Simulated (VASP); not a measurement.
W, 1 atom in the cell. It takes space group Im-3m (No. 229, cubic). The conventional cell has a = 3.226 Å, b = 3.226 Å, c = 3.226 Å, α = 90.00°, β = 90.00°, γ = 90.00°. Within 3.7 Å of W (site symmetry m-3m) lie 14 W at 2.79 to 3.23 Å. 

| Quantity | Value |
| --- | --- |
| Program | VASP 6.6.1 |
| Task | single point |
| Functional | PBE |
| Potentials or basis | VASP PAW PBE potentials, release 64 (W_sv) |
| Cutoff | 520 eV |
| k mesh | 48 × 48 × 48 |
| Occupations | fermi-dirac, width 0.0612256 eV |
| Spin | no spin polarisation |
| Dipole correction | no |
| Further INCAR settings | ALGO = Normal; EDIFF = 1e-06; NBANDS = 13 |

Potentials or basis: VASP PAW PBE potentials, release 64 (W_sv).

Command:

```bash
$ cat potpaw_PBE.64/W_sv/POTCAR > POTCAR
$ mpirun -np 1 vasp_std > vasp.out
```

Hardware: 1 thread of Oxide Virtual Turin-like Processor (shared host).

Q: Estimate the wall time of this run.

A: Wall time 14 min on 1 thread of Oxide Virtual Turin-like Processor, with other jobs on the host, peak memory 0.6 GiB. Counts: scf iterations 11, k points 2769.
